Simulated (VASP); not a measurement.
# ZrB2 (P6/mmm) in VASP: further runs

Runs on ZrB2. Level: PBEsol. Tasks: single point.

All numbers are computed with VASP 6.6.1; they aren't measurements. Logs are shortened: lines on timing, memory, paths and dates and some standing lists are left out, and cuts for length are marked.

## 1. The cell of the first run

It takes space group P6/mmm (No. 191, hexagonal). Conventional cell: a = 3.170 Å, b = 3.170 Å, c = 3.533 Å, α = 90.00°, β = 90.00°, γ = 120.00°. Zr (site symmetry 6/mmm) has 12 B at 2.54 Å and 8 Zr at 3.17 to 3.53 Å within 3.6 Å. Within 2.4 Å of B (site symmetry -6m2) lie 3 B at 1.83 Å.

## 2. Single point, PBEsol

Contents of INCAR:

```
SYSTEM = ZrB2
PREC = Accurate ; ENCUT = 500
EDIFF = 1E-6 ; ISMEAR = 1
SIGMA = 0.2 ; LREAL = .False.
LASPH = .True. ; NELM = 120
ALGO = Normal ; ISIF = 2
LWAVE = .False. ; LCHARG = .False.
GGA = PS ; NBANDS = 16
GGA_COMPAT = .False.
```

Contents of KPOINTS:

```
regular mesh
0
Gamma
  12 12 9
  0 0 0
```

Contents of POSCAR:

```
ZrB2
1.0
    3.1700000000      0.0000000000      0.0000000000
   -1.5850000000      2.7453005300      0.0000000000
    0.0000000000      0.0000000000      3.5330000000
Zr B
1 2
Direct
    0.0000000000      0.0000000000      0.0000000000
    0.3333333333      0.6666666667      0.5000000000
    0.6666666667      0.3333333333      0.5000000000
```

Potentials or basis: VASP PAW PBE potentials, release 64 (Zr_sv, B).

Command:

```console
$ cat potpaw_PBE.64/Zr_sv/POTCAR potpaw_PBE.64/B/POTCAR > POTCAR
$ mpirun -np 1 vasp_std > vasp.out
```

OUTCAR:

```text
SYSTEM = ZrB2
   PREC = Accurate
   ENCUT = 500
   EDIFF = 1E-6
   ISMEAR = 1
   LREAL = .False.
   LASPH = .True.
   NELM = 120
   ISIF = 2
   GGA = PS

 ion  position               nearest neighbor table
   1  0.000  0.000  0.000-   2 2.54   3 2.54   2 2.54   3 2.54   3 2.54   3 2.54   2 2.54   2 2.54
                             3 2.54   3 2.54   2 2.54   2 2.54
   2  0.333  0.667  0.500-   3 1.83   3 1.83   3 1.83   1 2.54   1 2.54   1 2.54   1 2.54   1 2.54
                             1 2.54
   3  0.667  0.333  0.500-   2 1.83   2 1.83   2 1.83   1 2.54   1 2.54   1 2.54   1 2.54   1 2.54
                             1 2.54

  LATTYP: Found a hexagonal cell.
 ALAT       =     3.1700000000
 C/A-ratio  =     1.1145110410

  Lattice vectors:

 A1 = (   3.1700000000,   0.0000000000,   0.0000000000)
 A2 = (  -1.5850000000,   2.7453005300,   0.0000000000)
 A3 = (   0.0000000000,   0.0000000000,   3.5330000000)

Analysis of symmetry for initial positions (statically):
=====================================================================
 Subroutine PRICEL returns:
 Original cell was already a primitive cell.

 Routine SETGRP: Setting up the symmetry group for a
 hexagonal supercell.

 Subroutine GETGRP returns: Found 24 space group operations
 (whereof 24 operations were pure point group operations)
 out of a pool of 24 trial point group operations.

The static configuration has the point symmetry D_6h.

Analysis of symmetry for dynamics (positions and initial velocities):
=====================================================================
 Subroutine PRICEL returns:
 Original cell was already a primitive cell.

 Routine SETGRP: Setting up the symmetry group for a
 hexagonal supercell.

 Subroutine GETGRP returns: Found 24 space group operations
 (whereof 24 operations were pure point group operations)
 out of a pool of 24 trial point group operations.

The dynamic configuration has the point symmetry D_6h.

 Subroutine INISYM returns: Found 24 space group operations
 (whereof 24 operations are pure point group operations),
 and found     1 'primitive' translations

----------------------------------------------------------------------------------------

                                     Primitive cell

  volume of cell :      30.7463

  direct lattice vectors                    reciprocal lattice vectors
     3.170000000  0.000000000  0.000000000     0.315457413  0.182129422  0.000000000
    -1.585000000  2.745300530  0.000000000     0.000000000  0.364258845  0.000000000
     0.000000000  0.000000000  3.533000000     0.000000000  0.000000000  0.283045570

  length of vectors
     3.170000000  3.170000000  3.533000000     0.364258845  0.364258845  0.283045570

  position of ions in fractional coordinates (direct lattice)
     0.000000000  0.000000000  0.000000000
     0.333333333  0.666666667  0.500000000
     0.666666667  0.333333333  0.500000000

  ion indices of the primitive-cell ions
   primitive index   ion index
                 1           1
                 2           2
                 3           3

----------------------------------------------------------------------------------------

 KPOINTS: regular mesh

Automatic generation of k-mesh.
 Grid dimensions read from file:
 generate k-points for:   12   12    9

 Generating k-lattice:

  Cartesian coordinates                     Fractional coordinates (reciprocal lattice)
     0.026288118  0.015177452  0.000000000     0.083333333  0.000000000  0.000000000
     0.000000000  0.030354904  0.000000000     0.000000000  0.083333333  0.000000000
     0.000000000  0.000000000  0.031449508     0.000000000  0.000000000  0.111111111

  Length of vectors
     0.030354904  0.030354904  0.031449508

  Shift w.r.t. Gamma in fractional coordinates (k-lattice)
     0.000000000  0.000000000  0.000000000

 Subroutine IBZKPT returns following result:
 ===========================================

 Found     95 irreducible k-points:

 Following reciprocal coordinates:
            Coordinates               Weight
  0.000000  0.000000  0.000000      1.000000
  0.083333  0.000000  0.000000      6.000000
  0.166667  0.000000  0.000000      6.000000
  0.250000 -0.000000  0.000000      6.000000
  0.333333 -0.000000  0.000000      6.000000
  0.416667  0.000000  0.000000      6.000000
[... 16 lines left out ...]
  0.250000 -0.000000  0.111111     12.000000
  0.333333 -0.000000  0.111111     12.000000
 [... further k-points ...]
   k-points           NKPTS =     95   k-points in BZ     NKDIM =     95   number of bands    NBANDS=     16
   number of dos      NEDOS =    301   number of ions     NIONS =      3
   total plane-waves  NPLWV =  16128
   dimension x,y,z NGX =    24 NGY =   24 NGZ =   28
   dimension x,y,z NGXF=    48 NGYF=   48 NGZF=   56
   ions per type =               1   2
   NGX,Y,Z   is equivalent  to a cutoff of  12.59, 12.59, 13.18 a.u.
   NGXF,Y,Z  is equivalent  to a cutoff of  25.17, 25.17, 26.35 a.u.
 SYSTEM =  ZrB2
   PREC   = accura    normal or accurate (medium, high low for compatibility)
   ISTART =      0    job   : 0-new  1-cont  2-samecut
   ICHARG =      2    charge: 1-file 2-atom 10-const
   ISPIN  =      1    spin polarized calculation?
   LNONCOLLINEAR =      F non collinear calculations
   LSORBIT =      F    spin-orbit coupling
   LASPH  =      T    aspherical Exc in radial PAW
   ENCUT  =  500.0 eV  36.75 Ry    6.06 a.u.   5.78  5.78  6.44*2*pi/ulx,y,z
   NELM   =    120;   NELMIN=  2; NELMDL= -5     # of ELM steps
   EDIFF  = 0.1E-05   stopping-criterion for ELM
   LREAL  =      F    real-space projection
   EDIFFG = 0.1E-04   stopping-criterion for IOM
   NSW    =      0    number of steps for IOM
   IBRION =     -1    ionic relax: 0-MD 1-quasi-New 2-CG
   NFREE  =      0    steps in history (QN), initial steepest desc. (CG)
   ISIF   =      2    stress and relaxation
   ISYM   =      2    0-nonsym 1-usesym 2-fastsym
   POTIM  = 0.5000    time-step for ionic-motion
   TEBEG  =    0.0;   TEEND  =   0.0 temperature during run
   PSTRESS=    0.0 pullay stress
   NELECT =      18.0000    total number of electrons
   NUPDOWN=      -1.0000    fix difference up-down
   EMIN   =  10.00;   EMAX   =-10.00  energy-range for DOS
   EFERMI =   0.00;   METHOD = LEGACY
   ISMEAR =     1;   SIGMA  =   0.20  broadening in eV -4-tet -1-fermi 0-gaus
   EFERMI_NEDOS =   21; number of points for ismear=-14 and -15
   IALGO  =     38    algorithm
   IMIX   =      4    mixing-type and parameters
     AMIX     =   0.40;   BMIX     =  1.00
     AMIX_MAG =   1.60;   BMIX_MAG =  1.00
  volume/ion in A,a.u.               =      10.25        69.16
  Fermi-wavevector in a.u.,A,eV,Ry     =   1.369519  2.588016 25.518847  1.875582
  Thomas-Fermi vector in A             =   2.495387
   LORBIT       =      0    0 simple, 1 ext, 2 COOP (PROOUT), +10 PAW based schemes
   GGA     = PS    functional components
   LHFCALC =     F    Hartree Fock is set to
   AEXX    =    0.0000 exact exchange contribution
   IVDW    =     0    specifies the selected vdW correction
   LEPSILON=     F    determine dielectric tensor
   LRPA    =     F    only Hartree local field effects (RPA)
 non-spin polarized calculation
 Methfessel and Paxton  Order N= 1 SIGMA  =   0.20
  energy-cutoff  :      500.00
  volume of cell :       30.75
 maximum number of plane-waves:       792
 NGX is ok and might be reduce to    24

 number of electron      18.0000000 magnetization

 Free energy of the ion-electron system (eV)
  ---------------------------------------------------
  ext. energy  EPLUGINS =         0.00000000
  ---------------------------------------------------
  free energy    TOTEN  =       -26.39888373 eV

  energy without entropy =      -26.39926035  energy(sigma->0) =      -26.39900927

 E-fermi :  10.5105     XC(G=0): -12.5379

 val. band max:       10.4984175986   @ k =   0.1667   0.1667   0.1111
 cond. band min:      10.5652652262   @ k =   0.1667   0.1667   0.2222
 fundamental gap:      0.0668476276
 Fermi energy:        10.5104812307

 k-point     1 :       0.0000    0.0000    0.0000
  band No.  band energies     occupation
      1     -38.0797      2.00000
      2     -16.3063      2.00000
      3     -15.7408      2.00000
      4     -15.7408      2.00000
      5      -2.2697      2.00000
      6       7.8051      2.00000
[... 8 lines left out ...]
     15      15.5692      0.00000
     16      15.5692      0.00000

 k-point     2 :       0.0833    0.0000    0.0000
  band No.  band energies     occupation
      1     -38.0719      2.00000
      2     -16.2946      2.00000
      3     -15.8094      2.00000
      4     -15.7556      2.00000
      5      -2.1301      2.00000
      6       7.4010      2.00000
[... 8 lines left out ...]
     15      16.1222      0.00000
     16      16.4845      0.00000

 k-point     3 :       0.1667    0.0000    0.0000
  band No.  band energies     occupation
      1     -38.0505      2.00000
      2     -16.2627      2.00000
      3     -15.9926      2.00000
      4     -15.7960      2.00000
      5      -1.7278      2.00000
      6       6.4415      2.00000
[... 8 lines left out ...]
     15      17.2308      0.00000
     16      17.3698      0.00000

 k-point     4 :       0.2500   -0.0000    0.0000
  band No.  band energies     occupation
      1     -38.0211      2.00000
      2     -16.2341      2.00000
      3     -16.2186      2.00000
      4     -15.8504      2.00000
      5      -1.1023      2.00000
      6       5.2769      2.00000
[... 8 lines left out ...]
     15      17.5891      0.00000
     16      19.2261      0.00000
[... 324 lines left out ...]
 k-point    22 :       0.1667    0.0000    0.1111
  band No.  band energies     occupation
      1     -38.0483      2.00000
      2     -16.3059      2.00000
      3     -15.9879      2.00000
      4     -15.7925      2.00000
      5      -1.5689      2.00000
      6       6.4174      2.00000
[... 8 lines left out ...]
     15      17.2658      0.00000
     16      17.9780      0.00000

 k-point    23 :       0.2500   -0.0000    0.1111
  band No.  band energies     occupation
      1     -38.0189      2.00000
      2     -16.2631      2.00000
      3     -16.2247      2.00000
      4     -15.8466      2.00000
      5      -0.9736      2.00000
      6       5.2171      2.00000
[... 8 lines left out ...]
     15      17.7531      0.00000
     16      19.3449      0.00000

 k-point    24 :       0.3333   -0.0000    0.1111
  band No.  band energies     occupation
      1     -37.9894      2.00000
      2     -16.4602      2.00000
      3     -16.2122      2.00000
      4     -15.9000      2.00000
      5      -0.2094      2.00000
      6       3.9879      2.00000
[... 8 lines left out ...]
     15      18.1222      0.00000
     16      21.0222      0.00000

 [... further k-points ...]
[... 5 lines left out ...]
  --------------------------------------------------------------------------------------
  -------------------------------------------------------------------------------------
  Total       -0.7015440     -0.7015440     -0.7702456      0.0000000     -0.0000000      0.0000000
  in kB      -36.5571804    -36.5571804    -40.1371947      0.0000000     -0.0000000      0.0000000
  external PRESSURE =     -37.7505185 kB  Pullay stress =       0.0000000 kB

 VOLUME and BASIS-vectors are now :
 -----------------------------------------------------------------------------
  energy-cutoff  :      500.00
  volume of cell :       30.75
      direct lattice vectors                 reciprocal lattice vectors
     3.170000000  0.000000000  0.000000000     0.315457413  0.182129422  0.000000000
    -1.585000000  2.745300530  0.000000000     0.000000000  0.364258845  0.000000000
     0.000000000  0.000000000  3.533000000     0.000000000  0.000000000  0.283045570

 POSITION                                       TOTAL-FORCE (eV/Angst)
 -----------------------------------------------------------------------------------
      0.00000      0.00000      0.00000        -0.000000      0.000000      0.000000
     -0.00000      1.83020      1.76650        -0.000000      0.000000      0.000000
      1.58500      0.91510      1.76650         0.000000     -0.000000      0.000000
 -----------------------------------------------------------------------------------
    total drift:                               -0.000000      0.000000      0.000000

  FREE ENERGIE OF THE ION-ELECTRON SYSTEM (eV)
  ---------------------------------------------------
  free  energy   TOTEN  =       -26.3988837314 eV

  energy  without entropy=      -26.3992603452  energy(sigma->0) =      -26.39900927
```

Run time: 49 s. Hardware: 1 thread of Intel Xeon 8481C, shared host; peak memory 0.17 GiB.

What came out:

- Free energy: -26.3989 eV
- Pressure: -3.8 GPa
- Band gap on the k mesh: zero (bands 9 and 10 overlap by 1.29 eV)

Stress tensor (GPa, compression positive):
```
-3.66  0.00  0.00
 0.00 -3.66  0.00
 0.00  0.00 -4.01
```

Levels at points of the mesh, in eV from the Fermi level:
| k point | band 7 | band 8 | band 9 | band 10 | band 11 | band 12 |
| --- | --- | --- | --- | --- | --- | --- |
| (0.00, 0.00, 0.00) | -2.70 | -2.70 | -2.40 | 3.31 | 3.31 | 4.11 |
| (0.50, 0.00, 0.00) | -3.98 | -3.12 | -2.79 | 2.17 | 2.21 | 4.86 |

Caveat: the cell stands under tension; the PAW data sets were made with another functional, which shifts forces and pressure a little.

## 3. Single point, PBEsol

Contents of INCAR:

```
SYSTEM = ZrB2
PREC = Accurate
ENCUT = 500
EDIFF = 1E-6
ISMEAR = 1
SIGMA = 0.3
LREAL = .False.
LASPH = .True.
NELM = 120
ALGO = Normal
ISIF = 2
LWAVE = .False.
LCHARG = .False.
GGA = PS
NBANDS = 16
GGA_COMPAT = .False.
```

KPOINTS is that of step 2.

POSCAR is that of step 2.

Potentials or basis: VASP PAW PBE potentials, release 64 (Zr_sv, B).

Command:

```console
$ cat potpaw_PBE.64/Zr_sv/POTCAR potpaw_PBE.64/B/POTCAR > POTCAR
$ mpirun -np 1 vasp_std > vasp.out
```

Wall time 25 s (1 thread of Intel Xeon 8481C, shared host); peak memory 0.17 GiB.

Results (log left out):

- Free energy: -26.3987 eV
- Pressure: -3.8 GPa
- Band gap on the k mesh: zero (bands 9 and 10 overlap by 1.29 eV)

Stress tensor (GPa, compression positive):
```
-3.66  0.00  0.00
 0.00 -3.66  0.00
 0.00  0.00 -3.99
```

Levels at points of the mesh, in eV from the Fermi level:
| k point | band 5 | band 6 | band 7 | band 8 | band 9 | band 10 | band 11 | band 12 | band 13 | band 14 |
| --- | --- | --- | --- | --- | --- | --- | --- | --- | --- | --- |
| (0.00, 0.00, 0.00) | -12.75 | -2.68 | -2.68 | -2.68 | -2.38 | 3.34 | 3.34 | 4.14 | 4.14 | 4.86 |
| (0.50, 0.00, 0.00) | -9.01 | -8.51 | -3.96 | -3.09 | -2.77 | 2.20 | 2.24 | 4.89 | 4.96 | 6.44 |

Caveat: the cell stands under tension; the PAW data sets were made with another functional, which shifts forces and pressure a little.

The gap in the log of VASP goes by the Fermi energy; the results here count the filled bands.